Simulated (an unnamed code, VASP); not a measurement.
Mg5Te2: VASP beside the unnamed code

```
Mg Te
1.0
     4.24307    0.00000    0.00000
    -2.12153    3.67460    0.00000
     0.00000    0.00000   12.37981
Mg Te
5 2
Cartesian
  0.0000 2.4497 8.9462
  2.1215 1.2249 7.0265
  2.1215 1.2249 3.4336
  0.0000 2.4497 5.3533
  0.0000 0.0000 0.0000
  2.1215 1.2249 10.6377
  0.0000 2.4497 1.7421
```

Alike in both runs: functional PBE; k mesh 12 × 12 × 4; occupations gaussian, width 0.1 eV; no spin polarisation.

The unnamed code relaxed the structure, and its values are those at the end. VASP's run is a single point on that final structure, the one shown.

|  | VASP | unnamed code |
| --- | --- | --- |
| version | VASP 6.6.1 | unnamed code |
| potentials or method | VASP PAW PBE potentials, release 64 (Mg, Te) | scalar-relativistic, plane waves, PAW |
| plane-wave cutoff (eV) | 520 | 420 |
| valence electrons in the cell | 22 | 82 |

|  | VASP | unnamed code | unnamed code less VASP |
| --- | --- | --- | --- |
| gap on the k mesh at the Fermi level (eV) | none | none | - |
| pressure (GPa) | -0.1 | 0.0 | +0.05 |

A gap of «none» marks a metal or a gap that the smearing closes. The functional is the same, so the differences come from potentials, cutoffs and numerics. VASP's potentials hold 22 valence electrons a cell and the unnamed code's 82, so a difference there can come from the potentials and not from the codes.

Spin-orbit coupling is off throughout.

Time and hardware:

|  | VASP | unnamed code |
| --- | --- | --- |
| wall time | not given | 44 s |
| run on | 1 core | 3 threads |
| processor | Intel Xeon 6975P-C (Granite Rapids) | Intel Xeon at 2.7 GHz |
| launch command | `mpirun -np 1 vasp_std > vasp.out` | `dft run input.yaml --threads 3 --pin off --max-ram 7680MiB --backend cpu --events-out ev --progress --plain --runs-dir out` |

Each time is that of a single run on a shared host, so it is rough. The unnamed code's time covers its whole relaxation, of 3 steps. The unnamed code was a development build. These times show the scale of the cost.
